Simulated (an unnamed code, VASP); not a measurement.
## ZnSe in VASP and in the unnamed code

The input POSCAR:

```
ZnSe
1.0
    4.0580863753      0.0000000000      0.0000000000
    0.0000000000      5.7390007892      0.0000000000
    0.0000000000      0.0000000000      4.0507657302
Zn Se
2 2
Direct
    0.0000000000     -0.0001422802      0.0000000000
    0.5000000000      0.4998577198      0.5000000000
    0.0000000000      0.2501422802      0.5000000000
    0.5000000000      0.7501422802      0.0000000000
```

File INCAR.step1:

```
SYSTEM = ZnSe
PREC     = Accurate       ! precision mode
ENCUT    = 550            ! plane-wave cutoff, eV
ISMEAR   = 0              ! smearing method
SIGMA    = 0.02           ! smearing width, eV
LREAL    = .False.        ! projectors in reciprocal space
LASPH    = .True.         ! aspherical terms in the spheres
NELM     = 120            ! most SCF steps
NBANDS   = 26             ! bands
GGA      = PE             ! functional
ALGO     = Normal         ! electronic algorithm
EDIFF    = 1E-5           ! SCF threshold, eV
LWAVE    = .True.         ! write WAVECAR
LCHARG   = .False.        ! write CHGCAR
GGA_COMPAT= .False.
```

File INCAR.step2:

```
SYSTEM = ZnSe
PREC     = Accurate       ! precision mode
ENCUT    = 550            ! plane-wave cutoff, eV
EDIFF    = 1E-6           ! SCF threshold, eV
ISMEAR   = 0              ! smearing method
SIGMA    = 0.02           ! smearing width, eV
LREAL    = .False.        ! projectors in reciprocal space
LASPH    = .True.         ! aspherical terms in the spheres
NELM     = 120            ! most SCF steps
ALGO     = Normal         ! electronic algorithm
ISIF     = 2              ! what is computed and relaxed
LWAVE    = .False.        ! write WAVECAR
LCHARG   = .False.        ! write CHGCAR
METAGGA  = R2SCAN         ! meta-GGA
LMIXTAU  = .True.       
NBANDS   = 26             ! bands
ISTART   = 1            
GGA_COMPAT= .False.
```

The input KPOINTS:

```
Automatic mesh
0
Gamma
  8 6 8
  0 0 0
```

Input for the unnamed code:

```yaml
crystal:
  lattice:
    - [4.0580863753, 0.0, 0.0]
    - [0.0, 5.7390007892, 0.0]
    - [0.0, 0.0, 4.0507657302]
  atoms:
    - { symbol: Zn, position: [0.0, -0.0001422802, 0.0] }
    - { symbol: Zn, position: [0.5, 0.4998577198, 0.5] }
    - { symbol: Se, position: [0.0, 0.2501422802, 0.5] }
    - { symbol: Se, position: [0.5, 0.7501422802, 0.0] }
basis:
  ecutwfc: 500
kpoints:
  mp_grid: { grid: [8, 6, 8] }
  band_path:
    path:
      - [[0.0, 0.0, 0.0], [0.0, -1.0, 0.0], [0.0, -1.0, 0.25090117]]
      - [[0.0, 0.0, 0.74909883], [0.0, 0.0, 0.0], [-0.75, 0.0, 0.0]]
      - [[-0.25, -1.0, 0.0], [0.0, -1.0, 0.0]]
      - [[0.0, 0.0, 0.0], [0.0, -0.5, 0.5], [-0.5, -0.5, 0.5], [-0.5, -0.5, 0.0], [0.0, 0.0, 0.0], [-0.5, 0.0, 0.5], [-0.5, -0.5, 0.5]]
    npoints: 10
hamiltonian:
  xc: r2scan
  pseudopotentials: { kind: paw }
scf:
  occupations: { method: gaussian, width: 0.02 }
  n_extra_bands: 8
output:
  forces: true
  stress: true
  eigenvalues: true
```

Alike in both runs: task single point; functional r2SCAN; k mesh 8 × 6 × 8; occupations gaussian, width 0.02 eV; no spin polarisation.

|  | VASP | unnamed code |
| --- | --- | --- |
| version | VASP 6.6.1 | unnamed code |
| potentials or method | VASP PAW PBE potentials, release 64 (Zn, Se) | scalar-relativistic, plane waves, PAW |
| plane-wave cutoff (eV) | 550 | 500 |
| valence electrons in the cell | 36 | 56 |

VASP gave:

```
gap on the k mesh at the Fermi level (eV)                     : 1.71
least direct gap on the mesh (eV)                             : 1.71
pressure (GPa)                                                : -2.1
traceless stress, the component that is largest in VASP (GPa) : 0.10
```

Which values does the unnamed code return?

gap on the k mesh at the Fermi level (eV): 1.71; least direct gap on the mesh (eV): 1.71; pressure (GPa): -2.2; traceless stress, the component that is largest in VASP (GPa): 0.08.

VASP's potentials were made for PBE, not for r2SCAN. VASP's potentials hold 36 valence electrons a cell and the unnamed code's 56, so a difference there can come from the potentials and not from the codes.

Run times:

|  | VASP | unnamed code |
| --- | --- | --- |
| wall time | not given | 15 s |
| run on | 1 core | 4 threads |
| processor | virtual AMD Turin | Intel Xeon Platinum 8488C (Sapphire Rapids) |
| launch command | `mpirun -np 1 vasp_std > vasp.out` | `dft run input.yaml --threads 4 --pin off --max-ram 10240MiB --backend cpu --events-out ev --progress --plain --runs-dir out` |

Each run was timed once on a shared host, so it is rough. A time includes anything else that the run computed. The unnamed code was a development build.
